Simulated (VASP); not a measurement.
Cs2AgBiBr6:

```
Cs Ag Bi Br
1.0
     0.00000    5.61610    5.61610
     5.61610    0.00000    5.61610
     5.61610    5.61610    0.00000
Cs Ag Bi Br
2 1 1 6
Direct
  0.25000 0.25000 0.25000
  0.75000 0.75000 0.75000
  0.50000 0.50000 0.50000
  0.00000 0.00000 0.00000
  0.25055 0.74945 0.25055
  0.25055 0.74945 0.74945
  0.74945 0.25055 0.74945
  0.74945 0.25055 0.25055
  0.25055 0.25055 0.74945
  0.74945 0.74945 0.25055
```

| Item | Value |
| --- | --- |
| Program | VASP 6.6.1 |
| Task | relaxation of cell and atoms |
| Functional | PBEsol |
| Potentials or basis | VASP PAW PBE potentials, release 64 (Cs_sv, Ag, Bi_d, Br) |
| Cutoff | 600 eV |
| k mesh | 4 × 4 × 4 |
| Occupations | fermi-dirac, width 0.02 eV |
| Spin | no spin polarisation |

At the start: pressure -0.0 GPa; volume 35.43 Å³/atom.

How do energy, volume and symmetry change on relaxing?

Over 4 steps the energy falls by 3.6 meV/atom and the volume is 35.00 Å³/atom (-1.2 %); space group Fm-3m (No. 225, to 0.1 Å) before and after.

Step by step:
| step | energy change (eV) | largest force (eV/Å) | pressure (GPa) | volume (Å³) |
| --- | --- | --- | --- | --- |
| 1 | 0.0000 | 0.3082 | -0.01 | 354.27 |
| 2 | -0.0216 | 0.1762 | -0.14 | 354.18 |
| 3 | -0.0325 | 0.0021 | -0.28 | 354.07 |
| 4 | -0.0359 | 0.0017 | 0.01 | 350.02 |

Final structure:
```yaml
crystal:
  lattice:
    - [0.00000, 5.59355, 5.59355]
    - [5.59355, 0.00000, 5.59355]
    - [5.59355, 5.59355, 0.00000]
  atoms:
    - { symbol: Cs, position: [0.25000, 0.25000, 0.25000] }
    - { symbol: Cs, position: [0.75000, 0.75000, 0.75000] }
    - { symbol: Ag, position: [0.50000, 0.50000, 0.50000] }
    - { symbol: Bi, position: [0.00000, 0.00000, 0.00000] }
    - { symbol: Br, position: [0.25399, 0.74601, 0.25399] }
    - { symbol: Br, position: [0.25399, 0.74601, 0.74601] }
    - { symbol: Br, position: [0.74601, 0.25399, 0.74601] }
    - { symbol: Br, position: [0.74601, 0.25399, 0.25399] }
    - { symbol: Br, position: [0.25399, 0.25399, 0.74601] }
    - { symbol: Br, position: [0.74601, 0.74601, 0.25399] }
```

Caveat: the PAW data sets were made with another functional, which shifts forces and pressure a little.

The PBEsol cell relaxation behind this (10 atoms in its input) took 8.5 min of wall time on one MPI rank of Intel Xeon 8481C. Command: `mpirun -np 1 vasp_std > vasp.out`. The host was shared with other jobs, which can slow a run.
